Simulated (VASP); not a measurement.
# WS3 (Pm-3m) in VASP: single point with PBEsol

Aim: the single point of WS3 with PBEsol.

Program: VASP 6.6.1. These are calculated values, not measurements. Logs are shortened: lines on timing, memory, paths and dates and some standing lists are left out, and cuts for length are marked.

### Step 1. The cell of the first run

Symmetry: Pm-3m, No. 221, cubic system. The conventional cell has a = 4.796 Å, b = 4.796 Å, c = 4.796 Å, α = 90.00°, β = 90.00°, γ = 90.00°. W (site symmetry m-3m) has 6 S at 2.40 Å within 3.2 Å. S (site symmetry 4/mmm) has 2 W at 2.40 Å within 3.2 Å.

### Step 2. Single point, PBEsol

File INCAR:

```
SYSTEM = WS3
PREC = Accurate
ENCUT = 500
EDIFF = 1E-6
ISMEAR = 0
SIGMA = 0.1
LREAL = .False.
LASPH = .True.
NELM = 120
ALGO = Normal
ISIF = 2
LWAVE = .False.
LCHARG = .False.
GGA = PS
NBANDS = 24
GGA_COMPAT = .False.
```

File KPOINTS:

```
regular mesh
0
Gamma
  4 4 4
  0 0 0
```

File POSCAR:

```
WS3
1.0
    4.7958179850      0.0000000000      0.0000000000
    0.0000000000      4.7958179850      0.0000000000
    0.0000000000      0.0000000000      4.7958179850
W S
1 3
Direct
    0.0000000000      0.0000000000      0.0000000000
    0.0000000000      0.0000000000      0.5000000000
    0.0000000000      0.5000000000      0.0000000000
    0.5000000000      0.0000000000      0.0000000000
```

Potentials or basis: VASP PAW PBE potentials, release 64 (W_sv, S).

Command:

```sh
$ cat potpaw_PBE.64/W_sv/POTCAR potpaw_PBE.64/S/POTCAR > POTCAR
$ mpirun -np 1 vasp_std > vasp.out
```

OUTCAR:

```text
SYSTEM = WS3
   PREC = Accurate
   ENCUT = 500
   EDIFF = 1E-6
   ISMEAR = 0
   LREAL = .False.
   LASPH = .True.
   NELM = 120
   ISIF = 2
   GGA = PS

 ion  position               nearest neighbor table
   1  0.000  0.000  0.000-   2 2.40   3 2.40   4 2.40   2 2.40   3 2.40   4 2.40
   2  0.000  0.000  0.500-   1 2.40   1 2.40
   3  0.000  0.500  0.000-   1 2.40   1 2.40
   4  0.500  0.000  0.000-   1 2.40   1 2.40

  LATTYP: Found a simple cubic cell.
 ALAT       =     4.7958179850

  Lattice vectors:

 A1 = (   4.7958179850,   0.0000000000,   0.0000000000)
 A2 = (   0.0000000000,   4.7958179850,   0.0000000000)
 A3 = (   0.0000000000,   0.0000000000,   4.7958179850)

Analysis of symmetry for initial positions (statically):
=====================================================================
 Subroutine PRICEL returns:
 Original cell was already a primitive cell.

 Routine SETGRP: Setting up the symmetry group for a
 simple cubic supercell.

 Subroutine GETGRP returns: Found 48 space group operations
 (whereof 48 operations were pure point group operations)
 out of a pool of 48 trial point group operations.

The static configuration has the point symmetry O_h .

Analysis of symmetry for dynamics (positions and initial velocities):
=====================================================================
 Subroutine PRICEL returns:
 Original cell was already a primitive cell.

 Routine SETGRP: Setting up the symmetry group for a
 simple cubic supercell.

 Subroutine GETGRP returns: Found 48 space group operations
 (whereof 48 operations were pure point group operations)
 out of a pool of 48 trial point group operations.

The dynamic configuration has the point symmetry O_h .

 Subroutine INISYM returns: Found 48 space group operations
 (whereof 48 operations are pure point group operations),
 and found     1 'primitive' translations

----------------------------------------------------------------------------------------

                                     Primitive cell

  volume of cell :     110.3032

  direct lattice vectors                    reciprocal lattice vectors
     4.795817985  0.000000000  0.000000000     0.208515003  0.000000000  0.000000000
     0.000000000  4.795817985  0.000000000     0.000000000  0.208515003  0.000000000
     0.000000000  0.000000000  4.795817985     0.000000000  0.000000000  0.208515003

  length of vectors
     4.795817985  4.795817985  4.795817985     0.208515003  0.208515003  0.208515003

  position of ions in fractional coordinates (direct lattice)
     0.000000000  0.000000000  0.000000000
     0.000000000  0.000000000  0.500000000
     0.000000000  0.500000000  0.000000000
     0.500000000  0.000000000  0.000000000

  ion indices of the primitive-cell ions
   primitive index   ion index
                 1           1
                 2           2
                 3           3
                 4           4

----------------------------------------------------------------------------------------

 KPOINTS: regular mesh

Automatic generation of k-mesh.
 Grid dimensions read from file:
 generate k-points for:    4    4    4

 Generating k-lattice:

  Cartesian coordinates                     Fractional coordinates (reciprocal lattice)
     0.052128751  0.000000000  0.000000000     0.250000000  0.000000000  0.000000000
     0.000000000  0.052128751  0.000000000     0.000000000  0.250000000  0.000000000
     0.000000000  0.000000000  0.052128751     0.000000000  0.000000000  0.250000000

  Length of vectors
     0.052128751  0.052128751  0.052128751

  Shift w.r.t. Gamma in fractional coordinates (k-lattice)
     0.000000000  0.000000000  0.000000000

 Subroutine IBZKPT returns following result:
 ===========================================

 Found     10 irreducible k-points:

 Following reciprocal coordinates:
            Coordinates               Weight
  0.000000  0.000000  0.000000      1.000000
  0.250000  0.000000  0.000000      6.000000
  0.500000  0.000000  0.000000      3.000000
  0.250000  0.250000  0.000000     12.000000
  0.500000  0.250000  0.000000     12.000000
  0.500000  0.500000  0.000000      3.000000
  0.250000  0.250000  0.250000      8.000000
  0.500000  0.250000  0.250000     12.000000
  0.500000  0.500000  0.250000      6.000000
  0.500000  0.500000  0.500000      1.000000
   k-points           NKPTS =     10   k-points in BZ     NKDIM =     10   number of bands    NBANDS=     24
   number of dos      NEDOS =    301   number of ions     NIONS =      4
   total plane-waves  NPLWV =  46656
   dimension x,y,z NGX =    36 NGY =   36 NGZ =   36
   dimension x,y,z NGXF=    72 NGYF=   72 NGZF=   72
   ions per type =               1   3
   NGX,Y,Z   is equivalent  to a cutoff of  12.48, 12.48, 12.48 a.u.
   NGXF,Y,Z  is equivalent  to a cutoff of  24.96, 24.96, 24.96 a.u.
 SYSTEM =  WS3
   PREC   = accura    normal or accurate (medium, high low for compatibility)
   ISTART =      0    job   : 0-new  1-cont  2-samecut
   ICHARG =      2    charge: 1-file 2-atom 10-const
   ISPIN  =      1    spin polarized calculation?
   LNONCOLLINEAR =      F non collinear calculations
   LSORBIT =      F    spin-orbit coupling
   LASPH  =      T    aspherical Exc in radial PAW
   ENCUT  =  500.0 eV  36.75 Ry    6.06 a.u.   8.74  8.74  8.74*2*pi/ulx,y,z
   NELM   =    120;   NELMIN=  2; NELMDL= -5     # of ELM steps
   EDIFF  = 0.1E-05   stopping-criterion for ELM
   LREAL  =      F    real-space projection
   EDIFFG = 0.1E-04   stopping-criterion for IOM
   NSW    =      0    number of steps for IOM
   IBRION =     -1    ionic relax: 0-MD 1-quasi-New 2-CG
   NFREE  =      0    steps in history (QN), initial steepest desc. (CG)
   ISIF   =      2    stress and relaxation
   ISYM   =      2    0-nonsym 1-usesym 2-fastsym
   POTIM  = 0.5000    time-step for ionic-motion
   TEBEG  =    0.0;   TEEND  =   0.0 temperature during run
   PSTRESS=    0.0 pullay stress
   NELECT =      32.0000    total number of electrons
   NUPDOWN=      -1.0000    fix difference up-down
   EMIN   =  10.00;   EMAX   =-10.00  energy-range for DOS
   EFERMI =   0.00;   METHOD = LEGACY
   ISMEAR =     0;   SIGMA  =   0.10  broadening in eV -4-tet -1-fermi 0-gaus
   EFERMI_NEDOS =   21; number of points for ismear=-14 and -15
   IALGO  =     38    algorithm
   IMIX   =      4    mixing-type and parameters
     AMIX     =   0.40;   BMIX     =  1.00
     AMIX_MAG =   1.60;   BMIX_MAG =  1.00
  volume/ion in A,a.u.               =      27.58       186.09
  Fermi-wavevector in a.u.,A,eV,Ry     =   1.083749  2.047989 15.980211  1.174512
  Thomas-Fermi vector in A             =   2.219823
   LORBIT       =      0    0 simple, 1 ext, 2 COOP (PROOUT), +10 PAW based schemes
   GGA     = PS    functional components
   LHFCALC =     F    Hartree Fock is set to
   AEXX    =    0.0000 exact exchange contribution
   IVDW    =     0    specifies the selected vdW correction
   LEPSILON=     F    determine dielectric tensor
   LRPA    =     F    only Hartree local field effects (RPA)
 non-spin polarized calculation
 Gauss-broadening in eV      SIGMA  =   0.10
  energy-cutoff  :      500.00
  volume of cell :      110.30
 maximum number of plane-waves:      2826
 NGX is ok and might be reduce to    36

 number of electron      32.0000000 magnetization

 Free energy of the ion-electron system (eV)
  ---------------------------------------------------
  ext. energy  EPLUGINS =         0.00000000
  ---------------------------------------------------
  free energy    TOTEN  =       -26.78271283 eV

  energy without entropy =      -26.78271077  energy(sigma->0) =      -26.78271180

 E-fermi :   2.1230     XC(G=0):  -8.4408

 val. band max:        1.8191185019   @ k =   0.5000   0.2500   0.2500
 cond. band min:       2.4203881007   @ k =   0.5000   0.5000   0.0000
 fundamental gap:      0.6012695988
 Fermi energy:         2.1230156058

 k-point     1 :       0.0000    0.0000    0.0000
  band No.  band energies     occupation
      1     -73.3135      2.00000
      2     -37.4317      2.00000
      3     -37.4317      2.00000
      4     -37.4317      2.00000
      5     -11.4615      2.00000
      6     -10.0379      2.00000
[... 16 lines left out ...]
     23       7.5891      0.00000
     24       9.6288      0.00000

 k-point     2 :       0.2500    0.0000    0.0000
  band No.  band energies     occupation
      1     -73.3135      2.00000
      2     -37.4340      2.00000
      3     -37.4317      2.00000
      4     -37.4317      2.00000
      5     -11.2569      2.00000
      6     -10.0280      2.00000
[... 16 lines left out ...]
     23       8.6991      0.00000
     24       9.8645      0.00000

 k-point     3 :       0.5000    0.0000    0.0000
  band No.  band energies     occupation
      1     -73.3135      2.00000
      2     -37.4362      2.00000
      3     -37.4316      2.00000
      4     -37.4316      2.00000
      5     -11.0430      2.00000
      6     -10.0181      2.00000
[... 16 lines left out ...]
     23       9.4161      0.00000
     24      11.8101      0.00000

 k-point     4 :       0.2500    0.2500    0.0000
  band No.  band energies     occupation
      1     -73.3135      2.00000
      2     -37.4339      2.00000
      3     -37.4339      2.00000
      4     -37.4316      2.00000
      5     -11.0341      2.00000
      6      -9.9826      2.00000
[... 16 lines left out ...]
     23       9.4223      0.00000
     24      10.4218      0.00000

 k-point     5 :       0.5000    0.2500    0.0000
  band No.  band energies     occupation
      1     -73.3135      2.00000
      2     -37.4362      2.00000
      3     -37.4339      2.00000
      4     -37.4316      2.00000
      5     -10.8026      2.00000
      6      -9.9568      2.00000
[... 16 lines left out ...]
     23       9.9538      0.00000
     24      10.3840      0.00000

 k-point     6 :       0.5000    0.5000    0.0000
  band No.  band energies     occupation
      1     -73.3135      2.00000
      2     -37.4361      2.00000
      3     -37.4361      2.00000
      4     -37.4315      2.00000
      5     -10.5625      2.00000
      6      -9.8403      2.00000
[... 16 lines left out ...]
     23       9.9505      0.00000
     24      10.0336      0.00000

 k-point     7 :       0.2500    0.2500    0.2500
  band No.  band energies     occupation
      1     -73.3135      2.00000
      2     -37.4339      2.00000
      3     -37.4339      2.00000
      4     -37.4339      2.00000
      5     -10.7820      2.00000
      6      -9.9317      2.00000
[... 16 lines left out ...]
     23       9.2215      0.00000
     24       9.9624      0.00000

 k-point     8 :       0.5000    0.2500    0.2500
  band No.  band energies     occupation
      1     -73.3135      2.00000
      2     -37.4361      2.00000
      3     -37.4338      2.00000
      4     -37.4338      2.00000
      5     -10.5172      2.00000
      6      -9.9169      2.00000
[... 16 lines left out ...]
     23      10.3315      0.00000
     24      10.8880      0.00000

 k-point     9 :       0.5000    0.5000    0.2500
  band No.  band energies     occupation
      1     -73.3134      2.00000
      2     -37.4361      2.00000
      3     -37.4361      2.00000
      4     -37.4338      2.00000
      5     -10.2232      2.00000
      6      -9.8200      2.00000
[... 16 lines left out ...]
     23       9.6992      0.00000
     24       9.7216      0.00000

 k-point    10 :       0.5000    0.5000    0.5000
  band No.  band energies     occupation
      1     -73.3134      2.00000
      2     -37.4360      2.00000
      3     -37.4360      2.00000
      4     -37.4360      2.00000
      5      -9.7994      2.00000
      6      -9.7994      2.00000
[... 16 lines left out ...]
     23       8.9009      0.00000
     24       9.7339      0.00000

------------------------ aborting loop because EDIFF is reached ----------------------------------------

  FORCE on cell =-STRESS in cart. coord.  units (eV):
  Direction    XX          YY          ZZ          XY          YZ          ZX
  --------------------------------------------------------------------------------------
  -------------------------------------------------------------------------------------
  Total       -5.7797478     -5.7797478     -5.7797478      0.0000000      0.0000000     -0.0000000
  in kB      -83.9520678    -83.9520678    -83.9520678      0.0000000      0.0000000     -0.0000000
  external PRESSURE =     -83.9520678 kB  Pullay stress =       0.0000000 kB

 VOLUME and BASIS-vectors are now :
 -----------------------------------------------------------------------------
  energy-cutoff  :      500.00
  volume of cell :      110.30
      direct lattice vectors                 reciprocal lattice vectors
     4.795817985  0.000000000  0.000000000     0.208515003  0.000000000  0.000000000
     0.000000000  4.795817985  0.000000000     0.000000000  0.208515003  0.000000000
     0.000000000  0.000000000  4.795817985     0.000000000  0.000000000  0.208515003

 POSITION                                       TOTAL-FORCE (eV/Angst)
 -----------------------------------------------------------------------------------
      0.00000      0.00000      0.00000         0.000000      0.000000      0.000000
      0.00000      0.00000      2.39791         0.000000      0.000000      0.000000
      0.00000      2.39791      0.00000         0.000000      0.000000      0.000000
      2.39791      0.00000      0.00000         0.000000      0.000000      0.000000
 -----------------------------------------------------------------------------------
    total drift:                                0.000000     -0.000000     -0.000000

  FREE ENERGIE OF THE ION-ELECTRON SYSTEM (eV)
  ---------------------------------------------------
  free  energy   TOTEN  =       -26.7827128273 eV

  energy  without entropy=      -26.7827107663  energy(sigma->0) =      -26.78271180
```

Wall time 21 s (1 thread of Intel Xeon 8481C, shared host); peak memory 0.21 GiB.

Results:

- Free energy: -26.7827 eV
- Pressure: -8.4 GPa
- Band gap on the k mesh: zero (bands 16 and 17 overlap by 1.03 eV)

Caveat: the cell stands under tension; the PAW data sets were made with another functional, which shifts forces and pressure a little; spin-orbit coupling is left out, which moves the levels of the heavy elements.

The gap in the log of VASP goes by the Fermi energy; the results here count the filled bands.